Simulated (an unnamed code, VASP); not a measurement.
One calculation of Ga3BSb2, two programs

File INCAR:

```
ALGO = Normal
EDIFF = 1E-7
EDIFFG = -0.04
ENCUT = 560
GGA = PE
GGA_COMPAT = F
IBRION = 2
ISIF = 3
ISMEAR = 0
LASPH = T
LCHARG = F
LREAL = F
LWAVE = F
NELM = 120
NELMIN = 4
NSW = 90
PREC = Accurate
SIGMA = 0.1
```

KPOINTS

```
k-points
0
Gamma
  3 3 6
```

File POSCAR:

```
Ga3BSb2
1.0
    6.2862575700      0.0000000000      0.0000000000
   -3.1431287800      5.4440587500      0.0000000000
    0.0000000000      0.0000000000      3.4523768200
Ga B Sb
3 1 2
Direct
    0.0000000000      0.5000000000      0.5000000000
    0.5000000000      0.0000000000      0.5000000000
    0.5000000000      0.5000000000      0.5000000000
    0.0000000000      0.0000000000      0.0000000000
    0.6666666700      0.3333333300      0.0000000000
    0.3333333300      0.6666666700      0.0000000000
```

Input for the unnamed code:

```yaml
crystal:
  lattice:
    - [6.28625757, 0.0, 0.0]
    - [-3.14312878, 5.44405875, 0.0]
    - [0.0, 0.0, 3.45237682]
  atoms:
    - { symbol: Ga, position: [0.0, 0.5, 0.5] }
    - { symbol: Ga, position: [0.5, 0.0, 0.5] }
    - { symbol: Ga, position: [0.5, 0.5, 0.5] }
    - { symbol: B, position: [0.0, 0.0, 0.0] }
    - { symbol: Sb, position: [0.66666667, 0.33333333, 0.0] }
    - { symbol: Sb, position: [0.33333333, 0.66666667, 0.0] }
basis:
  ecutwfc: 420
kpoints:
  mp_grid: { grid: [3, 3, 6] }
hamiltonian:
  xc: pbe
scf:
  occupations: { method: gaussian, width: 0.1 }
  lower_state_search: "off"
output:
  forces: true
  stress: true
  eigenvalues: true
relax:
  adjacent_minimum: "off"
  f_tol: 0.04
  max_steps: 70
  cell: { stress_tol: 0.4 }
```

Change from the starting cell: species swapped into the LuB2Os3 type (P6/mmm, No. 191).

Alike in both runs: task relaxation of cell and atoms; functional PBE; k mesh 3 × 3 × 6; occupations gaussian, width 0.1 eV; no spin polarisation.

|  | VASP | unnamed code |
| --- | --- | --- |
| version | VASP 6.6.1 | unnamed code |
| potentials or method | VASP PAW PBE potentials, release 64 (Ga_d, B, Sb_d_GW) | scalar-relativistic, plane waves, PAW |
| plane-wave cutoff (eV) | 560 | 420 |
| valence electrons in the cell | 72 | 72 |

VASP gave:

```
gap on the k mesh at the Fermi level, each at its own relaxed structure (eV)  : none
relaxed volume (Å³/atom)                                                      : 22.66
relaxed length of the cell vector where the two differ most in proportion (Å) : 5.493
```

Problem. What did the unnamed code give for the same quantities?

Solution. gap on the k mesh at the Fermi level, each at its own relaxed structure (eV): none; relaxed volume (Å³/atom): 23.84; relaxed length of the cell vector where the two differ most in proportion (Å): 5.907.

A gap of «none» marks a metal or a gap that the smearing closes. One of these differences is far larger than is usual between the two programs; its cause wasn't traced.

The k mesh is coarse, so the values compare programs but aren't converged. Neither program's run includes spin-orbit coupling. Noted on VASP's run: the volume moved by over 15 %.

Cost of the runs:

|  | unnamed code | VASP |
| --- | --- | --- |
| wall time | 60 s | not given |
| run on | 1 thread | 1 core |
| processor | AMD EPYC 9R45 (Zen 5) | AMD EPYC 7R43 (Zen 3) |
| launch command | `dft run input.yaml --threads 1 --pin off --max-ram 2560MiB --backend cpu --events-out ev --progress --plain --runs-dir out` | `mpirun -np 1 vasp_std > vasp.out` |

Each run was timed once on a shared host, so it is rough. The unnamed code's time covers its whole relaxation, of 26 steps. The unnamed code was a development build. These times show the scale of the cost.
